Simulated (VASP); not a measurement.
# SiB (P-6m2) in VASP: further runs

Runs on SiB. Level: PBE. Tasks: single point, relaxation of cell and atoms.

Everything below comes from runs of VASP 6.6.1. Logs are shortened: lines on timing, memory, paths and dates and some standing lists are left out, and cuts for length are marked.

## (1) The cell of the first run

The structure is hexagonal, space group P-6m2 (No. 187). The conventional cell has a = 3.189 Å, b = 3.189 Å, c = 2.466 Å, α = 90.00°, β = 90.00°, γ = 120.00°. Si (site symmetry -6m2) has 6 B at 2.22 Å and 2 Si at 2.47 Å within 2.9 Å. B (site symmetry -6m2) has 6 Si at 2.22 Å and 2 B at 2.47 Å within 2.9 Å.

The cell was generated, and may not be a known phase.

## (2) Single point, PBE

The input, INCAR:

```
PREC = Accurate
ENCUT = 500
EDIFF = 1E-6
ISMEAR = 0
SIGMA = 0.2
LREAL = False
LASPH = True
NELM = 120
ALGO = Normal
ISIF = 2
LWAVE = False
LCHARG = True
GGA = PE
LELF = True
LVHAR = True
NBANDS = 10
GGA_COMPAT = False
```

The input, KPOINTS:

```
regular mesh
0
Gamma
  7 7 7
```

The input, POSCAR:

```
SiB
1.0
    3.1885563526      0.0000000030      0.0000000000
   -1.5942781789      2.7613708012      0.0000000000
    0.0000000000      0.0000000000      2.4660444941
Si B
1 1
Direct
    0.0000000000      0.0000000000      0.0000000000
    0.3333333333      0.6666666667      0.5000000000
```

Potentials or basis: VASP PAW PBE potentials, release 64 (Si, B).

Run with:

```
$ cat potpaw_PBE.64/Si/POTCAR potpaw_PBE.64/B/POTCAR > POTCAR
$ mpirun -np 1 vasp_std > vasp.out
```

OUTCAR:

```text
PREC = Accurate
   ENCUT = 500
   EDIFF = 1E-6
   ISMEAR = 0
   LREAL = False
   LASPH = True
   NELM = 120
   ISIF = 2
   GGA = PE

 ion  position               nearest neighbor table
   1  0.000  0.000  0.000-   2 2.22   2 2.22   2 2.22   2 2.22   2 2.22   2 2.22
   2  0.333  0.667  0.500-   1 2.22   1 2.22   1 2.22   1 2.22   1 2.22   1 2.22

  LATTYP: Found a hexagonal cell.
 ALAT       =     3.1885563526
 C/A-ratio  =     0.7734047078

  Lattice vectors:

 A1 = (   3.1885563526,   0.0000000030,   0.0000000000)
 A2 = (  -1.5942781789,   2.7613708012,   0.0000000000)
 A3 = (   0.0000000000,   0.0000000000,   2.4660444941)

Analysis of symmetry for initial positions (statically):
=====================================================================
 Subroutine PRICEL returns:
 Original cell was already a primitive cell.

 Routine SETGRP: Setting up the symmetry group for a
 hexagonal supercell.

 Subroutine GETGRP returns: Found 12 space group operations
 (whereof 12 operations were pure point group operations)
 out of a pool of 24 trial point group operations.

The static configuration has the point symmetry D_3h.

Analysis of symmetry for dynamics (positions and initial velocities):
=====================================================================
 Subroutine PRICEL returns:
 Original cell was already a primitive cell.

 Routine SETGRP: Setting up the symmetry group for a
 hexagonal supercell.

 Subroutine GETGRP returns: Found 12 space group operations
 (whereof 12 operations were pure point group operations)
 out of a pool of 24 trial point group operations.

The dynamic configuration has the point symmetry D_3h.

 Subroutine INISYM returns: Found 12 space group operations
 (whereof 12 operations are pure point group operations),
 and found     1 'primitive' translations

----------------------------------------------------------------------------------------

                                     Primitive cell

  volume of cell :      21.7130

  direct lattice vectors                    reciprocal lattice vectors
     3.188556353  0.000000003  0.000000000     0.313621554  0.181069489  0.000000000
    -1.594278179  2.761370801  0.000000000    -0.000000000  0.362138978  0.000000000
     0.000000000  0.000000000  2.466044494     0.000000000  0.000000000  0.405507687

  length of vectors
     3.188556353  3.188556353  2.466044494     0.362138978  0.362138978  0.405507687

  position of ions in fractional coordinates (direct lattice)
     0.000000000  0.000000000  0.000000000
     0.333333333  0.666666667  0.500000000

  ion indices of the primitive-cell ions
   primitive index   ion index
                 1           1
                 2           2

----------------------------------------------------------------------------------------

 KPOINTS: regular mesh

Automatic generation of k-mesh.
 Grid dimensions read from file:
 generate k-points for:    7    7    7

 Generating k-lattice:

  Cartesian coordinates                     Fractional coordinates (reciprocal lattice)
     0.044803079  0.025867070  0.000000000     0.142857143  0.000000000  0.000000000
    -0.000000000  0.051734140  0.000000000    -0.000000000  0.142857143  0.000000000
     0.000000000  0.000000000  0.057929670     0.000000000  0.000000000  0.142857143

  Length of vectors
     0.051734140  0.051734140  0.057929670

  Shift w.r.t. Gamma in fractional coordinates (k-lattice)
     0.000000000  0.000000000  0.000000000

 Subroutine IBZKPT returns following result:
 ===========================================

 Found     32 irreducible k-points:

 Following reciprocal coordinates:
            Coordinates               Weight
  0.000000  0.000000  0.000000      1.000000
  0.142857  0.000000  0.000000      6.000000
  0.285714  0.000000  0.000000      6.000000
  0.428571 -0.000000  0.000000      6.000000
  0.142857  0.142857  0.000000      6.000000
  0.285714  0.142857  0.000000     12.000000
[... 16 lines left out ...]
  0.428571  0.142857  0.285714     12.000000
  0.285714  0.285714  0.285714     12.000000
 [... further k-points ...]
   k-points           NKPTS =     32   k-points in BZ     NKDIM =     32   number of bands    NBANDS=     10
   number of dos      NEDOS =    301   number of ions     NIONS =      2
   total plane-waves  NPLWV =  10368
   dimension x,y,z NGX =    24 NGY =   24 NGZ =   18
   dimension x,y,z NGXF=    48 NGYF=   48 NGZF=   36
   ions per type =               1   1
   NGX,Y,Z   is equivalent  to a cutoff of  12.51, 12.51, 12.13 a.u.
   NGXF,Y,Z  is equivalent  to a cutoff of  25.03, 25.03, 24.27 a.u.
 SYSTEM =  unknown system
   PREC   = accura    normal or accurate (medium, high low for compatibility)
   ISTART =      0    job   : 0-new  1-cont  2-samecut
   ICHARG =      2    charge: 1-file 2-atom 10-const
   ISPIN  =      1    spin polarized calculation?
   LNONCOLLINEAR =      F non collinear calculations
   LSORBIT =      F    spin-orbit coupling
[... 66 lines left out ...]
      6      13.0031      0.00000
      7      13.0031      0.00000
      8      17.1851      0.00000
      9      20.5472      0.00000
     10      25.0934      0.00000

 k-point     2 :       0.1429    0.0000    0.0000
  band No.  band energies     occupation
      1      -5.7648      2.00000
      2       5.7928      2.00000
      3       7.1827      2.00000
      4      11.7382      0.00000
      5      12.9799      0.00000
      6      14.3497      0.00000
      7      14.7047      0.00000
      8      18.1180      0.00000
      9      21.8273      0.00000
     10      23.9407      0.00000

 k-point     3 :       0.2857    0.0000    0.0000
  band No.  band energies     occupation
      1      -4.7306      2.00000
      2       2.5916      2.00000
      3       6.1548      2.00000
      4      10.5570      0.00000
      5      13.6376      0.00000
      6      17.2510      0.00000
      7      17.7945      0.00000
      8      19.3972      0.00000
      9      21.8632      0.00000
     10      24.1431      0.00000

 k-point     4 :       0.4286   -0.0000    0.0000
  band No.  band energies     occupation
      1      -3.1408      2.00000
      2      -0.1960      2.00000
      3       5.5581      2.00000
      4       9.8993      0.00000
      5      14.3590      0.00000
      6      19.9468      0.00000
      7      20.2759      0.00000
      8      20.3417      0.00000
      9      20.9343      0.00000
     10      24.3139      0.00000

 k-point     5 :       0.1429    0.1429    0.0000
  band No.  band energies     occupation
      1      -5.0715      2.00000
      2       3.8057      2.00000
      3       5.5374      2.00000
      4      12.5980      0.00000
      5      13.4345      0.00000
      6      14.0271      0.00000
      7      18.1229      0.00000
      8      18.9934      0.00000
      9      22.4704      0.00000
     10      23.7470      0.00000

 k-point     6 :       0.2857    0.1429    0.0000
  band No.  band energies     occupation
      1      -3.7293      2.00000
      2       1.1760      2.00000
      3       4.1990      2.00000
      4      12.3089      0.00000
      5      14.1622      0.00000
      6      16.6978      0.00000
      7      20.0027      0.00000
      8      20.8132      0.00000
      9      20.8984      0.00000
     10      24.2351      0.00000
[... 183 lines left out ...]
 k-point    21 :       0.1429    0.1429    0.2857
  band No.  band energies     occupation
      1      -3.2668      2.00000
      2       4.8646      2.00000
      3       6.6307      2.00000
      4       7.2846      2.00000
      5      14.1814      0.00000
      6      14.3641      0.00000
      7      15.5726      0.00000
      8      16.9493      0.00000
      9      21.0748      0.00000
     10      23.4902      0.00000

 k-point    22 :       0.2857    0.1429    0.2857
  band No.  band energies     occupation
      1      -1.9436      2.00000
      2       2.7850      2.00000
      3       5.9253      2.00000
      4       7.4041      2.00000
      5      12.0847      0.00000
      6      13.8191      0.00000
      7      15.7839      0.00000
      8      18.1772      0.00000
      9      22.7040      0.00000
     10      24.7977      0.00000

 k-point    23 :       0.4286    0.1429    0.2857
  band No.  band energies     occupation
      1      -0.5726      2.00000
      2       0.9518      2.00000
      3       5.5310      2.00000
      4       8.4232      1.95098
      5      10.5565      0.00000
      6      13.5565      0.00000
      7      15.4824      0.00000
      8      19.9279      0.00000
      9      22.7934      0.00000
     10      25.3862      0.00000

 k-point    24 :       0.2857    0.2857    0.2857
  band No.  band energies     occupation
      1      -0.4305      2.00000
      2       1.4794      2.00000
      3       4.0552      2.00000
      4       8.6114      1.47627
      5      10.9326      0.00000
      6      13.5828      0.00000
      7      17.2173      0.00000
      8      18.3525      0.00000
      9      21.5649      0.00000
     10      26.8998      0.00000

 [... further k-points ...]

------------------------ aborting loop because EDIFF is reached ----------------------------------------

  FORCE on cell =-STRESS in cart. coord.  units (eV):
  Direction    XX          YY          ZZ          XY          YZ          ZX
  --------------------------------------------------------------------------------------
  -------------------------------------------------------------------------------------
  Total       -0.0893734     -0.0893734      0.0002682      0.0000000      0.0000000      0.0000000
  in kB       -6.5947622     -6.5947622      0.0197909      0.0000000      0.0000000      0.0000000
  external PRESSURE =      -4.3899112 kB  Pullay stress =       0.0000000 kB

 VOLUME and BASIS-vectors are now :
 -----------------------------------------------------------------------------
  energy-cutoff  :      500.00
  volume of cell :       21.71
      direct lattice vectors                 reciprocal lattice vectors
     3.188556353  0.000000003  0.000000000     0.313621554  0.181069489  0.000000000
    -1.594278179  2.761370801  0.000000000    -0.000000000  0.362138978  0.000000000
     0.000000000  0.000000000  2.466044494     0.000000000  0.000000000  0.405507687

 POSITION                                       TOTAL-FORCE (eV/Angst)
 -----------------------------------------------------------------------------------
      0.00000      0.00000      0.00000        -0.000000     -0.000000      0.000000
     -0.00000      1.84091      1.23302         0.000000      0.000000      0.000000
 -----------------------------------------------------------------------------------
    total drift:                                0.000000     -0.000000     -0.000000

  FREE ENERGIE OF THE ION-ELECTRON SYSTEM (eV)
  ---------------------------------------------------
  free  energy   TOTEN  =       -10.6802546104 eV

  energy  without entropy=      -10.6700063030  energy(sigma->0) =      -10.67513046
```

It took 7.9 s on 1 thread of Intel Xeon 8259CL, shared host; peak memory 0.12 GiB.

What came out:

```yaml
Free_energy: -10.6803 eV
Pressure: -0.4 GPa
Band_gap_on_the_k_mesh: zero (an odd number of electrons rules out a gap without spin polarisation)
```

Stress tensor (GPa, compression positive):
```
-0.66  0.00  0.00
 0.00 -0.66  0.00
 0.00  0.00  0.00
```

Caveat: the k points lie up to 0.36 Å⁻¹ apart, too coarse for converged energies and pressures of a metal; an odd number of electrons without spin polarisation forces a metal; a magnetic or distorted state may lie lower.

## (3) Relaxation of cell and atoms, PBE

The input, INCAR:

```
SYSTEM = SiB
PREC = Accurate
ENCUT = 500
EDIFF = 1E-7
ISMEAR = 0
SIGMA = 0.1
LREAL = .False.
LASPH = .True.
NELM = 120
ALGO = Normal
ISIF = 3
LWAVE = .False.
LCHARG = .False.
GGA = PE
IBRION = 2
NSW = 90
EDIFFG = -0.04
GGA_COMPAT = .False.
NELMIN = 4
```

The input, KPOINTS:

```
regular mesh
0
Gamma
  6 6 2
  0 0 0
```

The input, POSCAR:

```
SiB
1.0
    3.3295053648      0.0000000000      0.0000000000
   -1.6647526824      2.8834362279      0.0000000000
    0.0000000000      0.0000000000     11.0743594795
Si B
4 4
Direct
    0.0000000000      0.0000000000      0.1346651732
    0.0000000000      0.0000000000      0.8653348268
    0.3333333333      0.6666666667      0.3462494644
    0.3333333333      0.6666666667      0.6537505356
    0.6666666667      0.3333333333      0.4259342251
    0.6666666667      0.3333333333      0.5740657749
    0.3333333333      0.6666666667      0.1621815274
    0.3333333333      0.6666666667      0.8378184726
```

Potentials or basis: VASP PAW PBE potentials, release 64 (Si, B).

Run with:

```
$ cat potpaw_PBE.64/Si/POTCAR potpaw_PBE.64/B/POTCAR > POTCAR
$ mpirun -np 1 vasp_std > vasp.out
```

Run time: 8.9 min. Hardware: 1 thread of Intel Xeon 8481C, shared host; peak memory 0.21 GiB.

It converged, with:

```yaml
Free_energy: -45.9025 eV
Relaxed_volume: 14.46 Å³/atom
Relaxed_cell: a = 3.344 Å, b = 3.344 Å, c = 11.944 Å, α = 90.00°, β = 90.00°, γ = 120.00°
Space_group_after_relaxing_to_0.1_Å: P-6m2 (No. 187)
Energy_gained_by_relaxing: 11.0 meV/atom
Ionic_steps: 25
Pressure_after_relaxing: 0.0 GPa
Largest_force_after_relaxing: 0.030 eV/Å
Band_gap_on_the_k_mesh: zero (bands 14 and 15 overlap by 3.51 eV)
```

Forces on the atoms (eV/Å):
```
Si   0.000  0.000  0.021
Si   0.000  0.000 -0.021
Si   0.000  0.000 -0.024
Si   0.000  0.000  0.024
B    0.000  0.000 -0.030
B    0.000  0.000  0.030
B    0.000  0.000  0.008
B    0.000  0.000 -0.008
```

Stress tensor (GPa, compression positive):
```
-0.14  0.00  0.00
 0.00 -0.14  0.00
 0.00  0.00  0.16
```

Step by step:
```
step  energy change (eV)  largest force (eV/Å)  pressure (GPa)  volume (Å³)
   1              0.0000                0.1828            0.36       106.32
   2             -0.0037                0.1805           -0.10       106.78
   3             -0.0055                0.1603           -0.68       107.37
   4             -0.0074                0.1455           -0.63       107.38
   5             -0.0118                0.1234           -0.45       107.41
   6             -0.0168                0.1705           -0.07       107.48
   7             -0.0124                0.6078            0.66       107.60
   8             -0.0179                0.2712            0.11       107.50
   9             -0.0205                0.2112            0.18       107.54
  10             -0.0264                0.2125            0.40       107.66
  11             -0.0253                0.3164            0.83       107.90
  12             -0.0282                0.2556            0.58       107.76
  13             -0.0318                0.2392            0.42       108.08
  14             -0.0396                0.1911           -0.02       109.03
  15             -0.0439                0.2742           -0.80       110.94
  16             -0.0487                0.2822           -0.61       111.09
  17             -0.0585                0.3084            0.00       111.55
  18             -0.0591                0.4942            1.29       112.44
  19             -0.0621                0.3331            0.67       112.02
  20             -0.0700                0.2403            0.54       112.64
  21             -0.0790                0.1312            0.30       113.99
  22             -0.0795                0.2009            0.23       114.37
  23             -0.0865                0.0724           -0.17       115.39
  24             -0.0871                0.0422           -0.32       115.81
  25             -0.0877                0.0298           -0.04       115.65
```

Final structure:
```yaml
crystal:
  lattice:
    - [3.34362, 0.00000, 0.00000]
    - [-1.67181, 2.89566, 0.00000]
    - [0.00000, 0.00000, 11.94435]
  atoms:
    - { symbol: Si, position: [0.00000, 0.00000, 0.17167] }
    - { symbol: Si, position: [0.00000, 0.00000, 0.82833] }
    - { symbol: Si, position: [0.33333, 0.66667, 0.35887] }
    - { symbol: Si, position: [0.33333, 0.66667, 0.64113] }
    - { symbol: B, position: [0.66667, 0.33333, 0.43148] }
    - { symbol: B, position: [0.66667, 0.33333, 0.56852] }
    - { symbol: B, position: [0.33333, 0.66667, 0.18634] }
    - { symbol: B, position: [0.33333, 0.66667, 0.81366] }
```

Levels at points of the mesh, in eV from the Fermi level:
```
           k point  band 10  band 11  band 12  band 13  band 14  band 15  band 16  band 17  band 18  band 19
(0.00, 0.00, 0.00)    -0.08    -0.08     0.50     0.50     2.63     2.63     3.15     4.67     4.92     5.28
(0.50, 0.00, 0.00)    -2.20    -2.07    -1.96    -1.04    -0.97     0.78     1.16     1.44     2.87     3.44
(0.00, 0.00, 0.50)    -0.10    -0.10     0.51     0.51     2.48     2.63     2.63     4.89     5.20     5.22
(0.50, 0.00, 0.50)    -2.19    -1.98    -1.81    -1.27    -1.02     0.71     0.77     1.69     3.16     3.33
```

Caveat: the k points lie up to 0.36 Å⁻¹ apart in the final cell, too coarse for converged energies and pressures of a metal.

## (4) Relaxation of cell and atoms, PBE

This run uses another cell than the first one, of 11.32 Å³/atom.

The input, INCAR:

```
SYSTEM = SiB
PREC = Accurate ; ENCUT = 500
EDIFF = 1E-7 ; ISMEAR = 0
SIGMA = 0.2 ; LREAL = .False.
LASPH = .True. ; NELM = 120
ALGO = Normal ; ISIF = 3
LWAVE = .False. ; LCHARG = .False.
GGA = PE ; IBRION = 2
NSW = 36 ; EDIFFG = -0.08
GGA_COMPAT = .False. ; NELMIN = 4
```

The input, KPOINTS:

```
Automatic mesh
0
Gamma
  7 7 7
  0 0 0
```

The input, POSCAR:

```
SiB
1.0
    3.0867567500      0.0000000000      0.0000000000
   -1.5433783800      2.6732097600      0.0000000000
    0.0000000000      0.0000000000      2.7426436200
Si B
1 1
Direct
    0.0000000000      0.0000000000      0.0000000000
    0.3333333300      0.6666666700      0.5000000000
```

Run with:

```
$ cat potpaw_PBE.64/Si/POTCAR potpaw_PBE.64/B/POTCAR > POTCAR
$ mpirun -np 1 vasp_std > vasp.out
```

It took 17 s on 1 thread of Intel Xeon 8481C, shared host; peak memory 0.13 GiB.

Results (log left out):

| Quantity | Value |
| --- | --- |
| Free energy | -10.6806 eV |
| Relaxed volume | 10.83 Å³/atom |
| Relaxed cell | a = 3.186 Å, b = 3.186 Å, c = 2.464 Å, α = 90.00°, β = 90.00°, γ = 120.00° |
| Space group after relaxing (to 0.1 Å) | P-6m2 (No. 187) |
| Pressure after relaxing | 0.0 GPa |
| Band gap on the k mesh | zero (an odd number of electrons rules out a gap without spin polarisation) |

Stress tensor (GPa, compression positive):
```
-0.29  0.00  0.00
 0.00 -0.29  0.00
 0.00  0.00  0.45
```

Final structure:
```
Si B
1.0
     3.18570    0.00000    0.00000
    -1.59285    2.75889    0.00000
     0.00000    0.00000    2.46374
Si B
1 1
Cartesian
  0.0000 0.0000 2.4637
  0.0000 1.8393 1.2319
```

Levels at points of the mesh, in eV from the Fermi level:
| k point | band 1 | band 2 | band 3 | band 4 | band 5 | band 6 | band 7 |
| --- | --- | --- | --- | --- | --- | --- | --- |
| (0.00, 0.00, 0.00) | -14.84 | -0.83 | -0.83 | 3.64 | 4.04 | 4.30 | 4.30 |

Caveat: an odd number of electrons without spin polarisation forces a metal; a magnetic or distorted state may lie lower.

## (5) The runs side by side

```csv
task,cell,k mesh,smearing,gap on the mesh (eV),pressure (GPa),relaxed volume (Å³/atom)
single point,"a = 3.189, b = 3.189, c = 2.466 Å, angles 90.0, 90.0, 120.0°, 2 atoms, atomic positions A",7 × 7 × 7,gaussian 0.2 eV,none,-0.4,-
relaxation of cell and atoms,"relaxed from a = 3.330, b = 3.330, c = 11.074 Å, angles 90.0, 90.0, 120.0°, 8 atoms, atomic positions B",6 × 6 × 2,gaussian 0.1 eV,none,0.0,14.46
relaxation of cell and atoms,"relaxed from a = 3.087, b = 3.087, c = 2.743 Å, angles 90.0, 90.0, 120.0°, 2 atoms, atomic positions A",7 × 7 × 7,gaussian 0.2 eV,none,0.0,10.83
```

Alike in all rows: level PBE; potentials or basis VASP PAW PBE potentials, release 64 (Si, B); no spin polarisation; cutoff (eV) 500.

Caveats: some runs use coarse meshes; an odd number of electrons without spin polarisation forces a metal (at least some runs); a magnetic or distorted state may lie lower (at least some runs).

Total energies depend on the potentials used, so only differences within one code and one set of settings carry meaning.
